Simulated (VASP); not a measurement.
# Y5AlN6 (P4/mmm) in VASP: single point with PBE

Aim: the single point of Y5AlN6 with PBE.

Everything below comes from runs of VASP 6.6.1. Logs are shortened: lines on timing, memory, paths and dates and some standing lists are left out, and cuts for length are marked.

### 1 The cell of the first run

It takes space group P4/mmm (No. 123, tetragonal). Conventional cell: a = 3.432 Å, b = 3.432 Å, c = 14.254 Å, α = 90.00°, β = 90.00°, γ = 90.00°. Within 3.2 Å of Y (site symmetry 4mm) lie 6 N at 2.43 to 2.57 Å. Within 3.2 Å of Y (site symmetry 4/mmm) lie 6 N at 2.43 to 2.44 Å. Y (site symmetry 4mm) has 6 N at 2.18 to 2.51 Å within 2.9 Å. Within 2.8 Å of Al (site symmetry 4/mmm) lie 6 N at 2.09 to 2.43 Å. Within 3.2 Å of N (site symmetry 4/mmm) lie 6 Y at 2.43 to 2.46 Å. Within 3.2 Å of N (site symmetry 4mm) lie 6 Y at 2.43 to 2.51 Å. N (site symmetry 4mm) has 1 Al at 2.09 Å and 5 Y at 2.43 to 2.57 Å within 2.8 Å. N (site symmetry 4/mmm) has 2 Y at 2.18 Å and 4 Al at 2.43 Å within 2.9 Å.

### 2 Single point, PBE

The input, INCAR:

```
PREC = Accurate
ENCUT = 520
EDIFF = 1E-6
ISMEAR = 0
SIGMA = 0.01
LREAL = F
LASPH = T
NELM = 100
ALGO = Normal
ISIF = 2
LWAVE = F
LCHARG = F
GGA = PE
NBANDS = 56
```

The input, KPOINTS:

```
regular mesh
0
Gamma
  10 10 4
```

The input, POSCAR:

```
Y5AlN6
1.0
    3.4320438053      0.0000000000      0.0000000000
    0.0000000000      3.4320438053      0.0000000000
    0.0000000000      0.0000000000     14.2544486138
Y Al N
5 1 6
Direct
    0.0000000000      0.0000000000      0.8271498411
    0.5000000000      0.5000000000      0.0000000000
    0.0000000000      0.0000000000      0.1728501589
    0.5000000000      0.5000000000      0.3472380961
    0.5000000000      0.5000000000      0.6527619039
    0.0000000000      0.0000000000      0.5000000000
    0.0000000000      0.0000000000      0.0000000000
    0.5000000000      0.5000000000      0.1714064211
    0.0000000000      0.0000000000      0.3530815821
    0.5000000000      0.5000000000      0.5000000000
    0.0000000000      0.0000000000      0.6469184179
    0.5000000000      0.5000000000      0.8285935789
```

Potentials or basis: VASP PAW PBE potentials, release 64 (Y_sv, Al, N).

On the command line:

```bash
cat potpaw_PBE.64/Y_sv/POTCAR potpaw_PBE.64/Al/POTCAR potpaw_PBE.64/N/POTCAR > POTCAR
mpirun -np 1 vasp_std > vasp.out
```

OUTCAR:

```text
PREC = Accurate
   ENCUT = 520
   EDIFF = 1E-6
   ISMEAR = 0
   LREAL = F
   LASPH = T
   NELM = 100
   ISIF = 2
   GGA = PE

 ion  position               nearest neighbor table
   1  0.000  0.000  0.827-  12 2.43  12 2.43  12 2.43  12 2.43   7 2.46  11 2.57   2 3.46   2 3.46
                             2 3.46   2 3.46   5 3.47   5 3.47   5 3.47   5 3.47
   2  0.500  0.500  0.000-   7 2.43   7 2.43   7 2.43   7 2.43  12 2.44   8 2.44   3 3.46   3 3.46
                             1 3.46   3 3.46   1 3.46   1 3.46   3 3.46   1 3.46
   3  0.000  0.000  0.173-   8 2.43   8 2.43   8 2.43   8 2.43   7 2.46   9 2.57   2 3.46   2 3.46
                             2 3.46   2 3.46   4 3.47   4 3.47   4 3.47   4 3.47
   4  0.500  0.500  0.347-  10 2.18   9 2.43   9 2.43   9 2.43   9 2.43   8 2.51   6 3.26   6 3.26
                             6 3.26   6 3.26   3 3.47   3 3.47   3 3.47   3 3.47   5 4.36
   5  0.500  0.500  0.653-  10 2.18  11 2.43  11 2.43  11 2.43  11 2.43  12 2.51   6 3.26   6 3.26
                             6 3.26   6 3.26   1 3.47   1 3.47   1 3.47   1 3.47   4 4.36
   6  0.000  0.000  0.500-   9 2.09  11 2.09  10 2.43  10 2.43  10 2.43  10 2.43   5 3.26   5 3.26
                             4 3.26   5 3.26   4 3.26   4 3.26   5 3.26   4 3.26
   7  0.000  0.000  0.000-   2 2.43   2 2.43   2 2.43   2 2.43   3 2.46   1 2.46
   8  0.500  0.500  0.171-   3 2.43   3 2.43   3 2.43   3 2.43   2 2.44   4 2.51
   9  0.000  0.000  0.353-   6 2.09   4 2.43   4 2.43   4 2.43   4 2.43   3 2.57
  10  0.500  0.500  0.500-   4 2.18   5 2.18   6 2.43   6 2.43   6 2.43   6 2.43
  11  0.000  0.000  0.647-   6 2.09   5 2.43   5 2.43   5 2.43   5 2.43   1 2.57
  12  0.500  0.500  0.829-   1 2.43   1 2.43   1 2.43   1 2.43   2 2.44   5 2.51

  LATTYP: Found a simple tetragonal cell.
 ALAT       =     3.4320438053
 C/A-ratio  =     4.1533411059

  Lattice vectors:

 A1 = (   3.4320438053,   0.0000000000,   0.0000000000)
 A2 = (   0.0000000000,   3.4320438053,   0.0000000000)
 A3 = (   0.0000000000,   0.0000000000,  14.2544486138)

Analysis of symmetry for initial positions (statically):
=====================================================================
 Subroutine PRICEL returns:
 Original cell was already a primitive cell.

 Routine SETGRP: Setting up the symmetry group for a
 simple tetragonal supercell.

 Subroutine GETGRP returns: Found 16 space group operations
 (whereof 16 operations were pure point group operations)
 out of a pool of 16 trial point group operations.

The static configuration has the point symmetry D_4h.

Analysis of symmetry for dynamics (positions and initial velocities):
=====================================================================
 Subroutine PRICEL returns:
 Original cell was already a primitive cell.

 Routine SETGRP: Setting up the symmetry group for a
 simple tetragonal supercell.

 Subroutine GETGRP returns: Found 16 space group operations
 (whereof 16 operations were pure point group operations)
 out of a pool of 16 trial point group operations.

The dynamic configuration has the point symmetry D_4h.

 Subroutine INISYM returns: Found 16 space group operations
 (whereof 16 operations are pure point group operations),
 and found     1 'primitive' translations

----------------------------------------------------------------------------------------

                                     Primitive cell

  volume of cell :     167.9021

  direct lattice vectors                    reciprocal lattice vectors
     3.432043805  0.000000000  0.000000000     0.291371572  0.000000000  0.000000000
     0.000000000  3.432043805  0.000000000     0.000000000  0.291371572  0.000000000
     0.000000000  0.000000000 14.254448614     0.000000000  0.000000000  0.070153538

  length of vectors
     3.432043805  3.432043805 14.254448614     0.291371572  0.291371572  0.070153538

  position of ions in fractional coordinates (direct lattice)
     0.000000000  0.000000000  0.827149841
     0.500000000  0.500000000  0.000000000
     0.000000000  0.000000000  0.172850159
     0.500000000  0.500000000  0.347238096
     0.500000000  0.500000000  0.652761904
     0.000000000  0.000000000  0.500000000
     0.000000000  0.000000000  0.000000000
     0.500000000  0.500000000  0.171406421
     0.000000000  0.000000000  0.353081582
     0.500000000  0.500000000  0.500000000
     0.000000000  0.000000000  0.646918418
     0.500000000  0.500000000  0.828593579

[... 27 lines left out ...]
     0.000000000  0.029137157  0.000000000     0.000000000  0.100000000  0.000000000
     0.000000000  0.000000000  0.017538384     0.000000000  0.000000000  0.250000000

  Length of vectors
     0.029137157  0.029137157  0.017538384

  Shift w.r.t. Gamma in fractional coordinates (k-lattice)
     0.000000000  0.000000000  0.000000000

 Subroutine IBZKPT returns following result:
 ===========================================

 Found     63 irreducible k-points:

 Following reciprocal coordinates:
            Coordinates               Weight
  0.000000  0.000000  0.000000      1.000000
  0.100000  0.000000  0.000000      4.000000
  0.200000  0.000000  0.000000      4.000000
  0.300000  0.000000  0.000000      4.000000
  0.400000  0.000000  0.000000      4.000000
  0.500000  0.000000  0.000000      2.000000
[... 16 lines left out ...]
  0.100000  0.000000  0.250000      8.000000
  0.200000  0.000000  0.250000      8.000000
 [... further k-points ...]
   k-points           NKPTS =     63   k-points in BZ     NKDIM =     63   number of bands    NBANDS=     56
   number of dos      NEDOS =    301   number of ions     NIONS =     12
   total plane-waves  NPLWV =  84672
   dimension x,y,z NGX =    28 NGY =   28 NGZ =  108
   dimension x,y,z NGXF=    56 NGYF=   56 NGZF=  216
   ions per type =               5   1   6
   NGX,Y,Z   is equivalent  to a cutoff of  13.56, 13.56, 12.60 a.u.
   NGXF,Y,Z  is equivalent  to a cutoff of  27.13, 27.13, 25.19 a.u.
 SYSTEM =  unknown system
   PREC   = accura    normal or accurate (medium, high low for compatibility)
   ISTART =      0    job   : 0-new  1-cont  2-samecut
   ICHARG =      2    charge: 1-file 2-atom 10-const
   ISPIN  =      1    spin polarized calculation?
   LNONCOLLINEAR =      F non collinear calculations
   LSORBIT =      F    spin-orbit coupling
   LASPH  =      T    aspherical Exc in radial PAW
   ENCUT  =  520.0 eV  38.22 Ry    6.18 a.u.   6.38  6.38 26.50*2*pi/ulx,y,z
   NELM   =    100;   NELMIN=  2; NELMDL= -5     # of ELM steps
   EDIFF  = 0.1E-05   stopping-criterion for ELM
   LREAL  =      F    real-space projection
   EDIFFG = 0.1E-04   stopping-criterion for IOM
   NSW    =      0    number of steps for IOM
   IBRION =     -1    ionic relax: 0-MD 1-quasi-New 2-CG
   NFREE  =      0    steps in history (QN), initial steepest desc. (CG)
   ISIF   =      2    stress and relaxation
   ISYM   =      2    0-nonsym 1-usesym 2-fastsym
   POTIM  = 0.5000    time-step for ionic-motion
   TEBEG  =    0.0;   TEEND  =   0.0 temperature during run
   PSTRESS=    0.0 pullay stress
   NELECT =      88.0000    total number of electrons
   NUPDOWN=      -1.0000    fix difference up-down
   EMIN   =  10.00;   EMAX   =-10.00  energy-range for DOS
   EFERMI =   0.00;   METHOD = LEGACY
   ISMEAR =     0;   SIGMA  =   0.01  broadening in eV -4-tet -1-fermi 0-gaus
   EFERMI_NEDOS =   21; number of points for ismear=-14 and -15
   IALGO  =     38    algorithm
   IMIX   =      4    mixing-type and parameters
     AMIX     =   0.40;   BMIX     =  1.00
     AMIX_MAG =   1.60;   BMIX_MAG =  1.00
  volume/ion in A,a.u.               =      13.99        94.42
  Fermi-wavevector in a.u.,A,eV,Ry     =   1.319928  2.494303 23.704219  1.742211
  Thomas-Fermi vector in A             =   2.449791
   LORBIT       =      0    0 simple, 1 ext, 2 COOP (PROOUT), +10 PAW based schemes
   GGA     = PE    functional components
   LHFCALC =     F    Hartree Fock is set to
   AEXX    =    0.0000 exact exchange contribution
   IVDW    =     0    specifies the selected vdW correction
   LEPSILON=     F    determine dielectric tensor
   LRPA    =     F    only Hartree local field effects (RPA)
 non-spin polarized calculation
 Gauss-broadening in eV      SIGMA  =   0.01
  energy-cutoff  :      520.00
  volume of cell :      167.90
 maximum number of plane-waves:      4552
 NGX is ok and might be reduce to    28

 number of electron      87.9999988 magnetization

 Free energy of the ion-electron system (eV)
  ---------------------------------------------------
  ext. energy  EPLUGINS =         0.00000000
  ---------------------------------------------------
  free energy    TOTEN  =      -103.87811336 eV

  energy without entropy =     -103.87811336  energy(sigma->0) =     -103.87811336

 E-fermi :   4.6796     XC(G=0): -11.2078

 val. band max:        4.5702405610   @ k =   0.0000   0.0000   0.0000
 cond. band min:       4.7760074755   @ k =   0.0000   0.0000   0.0000
 fundamental gap:      0.2057669146
 Fermi energy:         4.6795713226

 k-point     1 :       0.0000    0.0000    0.0000
  band No.  band energies     occupation
      1     -36.4555      2.00000
      2     -36.4432      2.00000
      3     -36.1970      2.00000
      4     -35.9332      2.00000
      5     -35.9310      2.00000
      6     -16.8664      2.00000
[... 1405 lines left out ...]
     55       9.9199      0.00000
     56      10.2624      0.00000

 [... further k-points ...]

------------------------ aborting loop because EDIFF is reached ----------------------------------------

  FORCE on cell =-STRESS in cart. coord.  units (eV):
  Direction    XX          YY          ZZ          XY          YZ          ZX
  --------------------------------------------------------------------------------------
  -------------------------------------------------------------------------------------
  Total       -0.1657282     -0.1657282     -0.2168773      0.0000000      0.0000000      0.0000000
  in kB       -1.5814334     -1.5814334     -2.0695150      0.0000000      0.0000000      0.0000000
  external PRESSURE =      -1.7441273 kB  Pullay stress =       0.0000000 kB

 VOLUME and BASIS-vectors are now :
 -----------------------------------------------------------------------------
  energy-cutoff  :      520.00
  volume of cell :      167.90
      direct lattice vectors                 reciprocal lattice vectors
     3.432043805  0.000000000  0.000000000     0.291371572  0.000000000  0.000000000
     0.000000000  3.432043805  0.000000000     0.000000000  0.291371572  0.000000000
     0.000000000  0.000000000 14.254448614     0.000000000  0.000000000  0.070153538

 POSITION                                       TOTAL-FORCE (eV/Angst)
 -----------------------------------------------------------------------------------
      0.00000      0.00000     11.79056        -0.000000     -0.000000      0.000314
      1.71602      1.71602      0.00000         0.000000     -0.000000     -0.000000
      0.00000      0.00000      2.46388         0.000000     -0.000000     -0.000314
      1.71602      1.71602      4.94969         0.000000     -0.000000      0.007982
      1.71602      1.71602      9.30476         0.000000      0.000000     -0.007982
      0.00000      0.00000      7.12722         0.000000     -0.000000     -0.000000
      0.00000      0.00000      0.00000         0.000000     -0.000000     -0.000000
      1.71602      1.71602      2.44330        -0.000000      0.000000     -0.000557
      0.00000      0.00000      5.03298         0.000000     -0.000000      0.003714
      1.71602      1.71602      7.12722         0.000000     -0.000000     -0.000000
      0.00000      0.00000      9.22147        -0.000000     -0.000000     -0.003714
      1.71602      1.71602     11.81114         0.000000      0.000000      0.000557
 -----------------------------------------------------------------------------------
    total drift:                                0.000000      0.000000      0.000000

  FREE ENERGIE OF THE ION-ELECTRON SYSTEM (eV)
  ---------------------------------------------------
  free  energy   TOTEN  =      -103.8781133650 eV

  energy  without entropy=     -103.8781133650  energy(sigma->0) =     -103.87811336
```

It took 7.6 min on 1 thread of Intel Xeon 6975P-C (Granite Rapids), shared host; peak memory 0.59 GiB.

Results:

* Free energy: -103.8781 eV
* Pressure: -0.2 GPa
* Largest force: 0.008 eV/Å
* Band gap on the k mesh: 0.21 eV

Forces on the atoms (eV/Å):
```
Y    0.000  0.000  0.000
Y    0.000  0.000  0.000
Y    0.000  0.000  0.000
Y    0.000  0.000  0.008
Y    0.000  0.000 -0.008
Al   0.000  0.000  0.000
N    0.000  0.000  0.000
N    0.000  0.000 -0.001
N    0.000  0.000  0.004
N    0.000  0.000  0.000
N    0.000  0.000 -0.004
N    0.000  0.000  0.001
```

Caveat: semilocal functionals underestimate gaps, and a narrow one can read as zero.
